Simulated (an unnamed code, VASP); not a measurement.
**Two plane-wave programs on Na4H**

INCAR

```
ALGO = Normal
DIPOL = 0.5 0.5 0.300
EDIFF = 1E-6
ENCUT = 400
GGA = PE
GGA_COMPAT = False
IDIPOL = 3
ISIF = 2
ISMEAR = 0
LASPH = True
LCHARG = False
LDIPOL = True
LREAL = False
LWAVE = False
NBANDS = 40
NELM = 120
NELMDL = -8
PREC = Accurate
SIGMA = 0.1
```

KPOINTS

```
k-points
0
Gamma
  4 4 1
```

The input POSCAR:

```
Na4H
1.0
    7.2665054626      0.0000000000      0.0000000000
   -2.4221684875      6.8509270508      0.0000000000
    0.0000000000      0.0000000000     20.9665384335
Na H
8 2
Direct
    0.2500000000      0.2500000000      0.1907801811
    0.2500000000      0.7500000000      0.1907801811
    0.7500000000      0.2500000000      0.1907801811
    0.7500000000      0.7500000000      0.1907801811
    0.0000000000      0.0000000000      0.3322693660
    0.0000000000      0.5000000000      0.3322693660
    0.5000000000      0.0000000000      0.3322693660
    0.5000000000      0.5000000000      0.3322693660
    0.0854033960      0.3333333333      0.4562764838
    0.2479299373      0.3333333333      0.4562764838
```

Input for the unnamed code:

```yaml
crystal:
  lattice:
    - [7.2665054626, 0.0, 0.0]
    - [-2.4221684875, 6.8509270508, 0.0]
    - [0.0, 0.0, 20.9665384335]
  atoms:
    - { symbol: Na, position: [0.25, 0.25, 0.1907801811] }
    - { symbol: Na, position: [0.25, 0.75, 0.1907801811] }
    - { symbol: Na, position: [0.75, 0.25, 0.1907801811] }
    - { symbol: Na, position: [0.75, 0.75, 0.1907801811] }
    - { symbol: Na, position: [0.0, 0.0, 0.332269366] }
    - { symbol: Na, position: [0.0, 0.5, 0.332269366] }
    - { symbol: Na, position: [0.5, 0.0, 0.332269366] }
    - { symbol: Na, position: [0.5, 0.5, 0.332269366] }
    - { symbol: H, position: [0.085403396, 0.3333333333, 0.4562764838] }
    - { symbol: H, position: [0.2479299373, 0.3333333333, 0.4562764838] }
basis:
  ecutwfc: 420
kpoints:
  mp_grid: { grid: [4, 4, 1] }
hamiltonian:
  xc: pbe
scf:
  occupations: { method: gaussian, width: 0.1 }
output:
  forces: true
  eigenvalues: true
efield:
  axis: 3
  dipole_correction: true
  ramp_width: 0.04
```

Alike in both runs: task single point; functional PBE; k mesh 4 × 4 × 1; occupations gaussian, width 0.1 eV; no spin polarisation.

|  | VASP | unnamed code |
| --- | --- | --- |
| version | VASP 6.6.1 | unnamed code |
| potentials or method | VASP PAW PBE potentials, release 64 (Na_pv, H) | scalar-relativistic, plane waves, PAW |
| plane-wave cutoff (eV) | 400 | 420 |
| valence electrons in the cell | 58 | 74 |

|  | VASP | unnamed code | unnamed code less VASP |
| --- | --- | --- | --- |
| gap on the k mesh at the Fermi level (eV) | none | none | - |
| rms of the force components (eV/Å) | 1.031 | 1.029 | -0.0019 |

Atom by atom the forces differ by 0.002 eV/Å (rms over components). A gap of «none» marks a metal or a gap that the smearing closes. The functional is the same, so the differences come from potentials, cutoffs and numerics. VASP's potentials hold 58 valence electrons a cell and the unnamed code's 74, so a difference there can come from the potentials and not from the codes.

Run times:

|  | unnamed code | VASP |
| --- | --- | --- |
| wall time | 21 s | not given |
| run on | 1 thread | 1 core |
| processor | AMD EPYC 7R43 (Zen 3) | virtual AMD Turin |
| launch command | `dft run input.yaml --threads 1 --pin off --max-ram 3072MiB --backend cpu --events-out ev --progress --plain --runs-dir out` | `mpirun -np 1 vasp_std > vasp.out` |

Each time is that of a single run on a shared host, so it is rough. A run may also have computed things that aren't shown. The unnamed code was a development build.
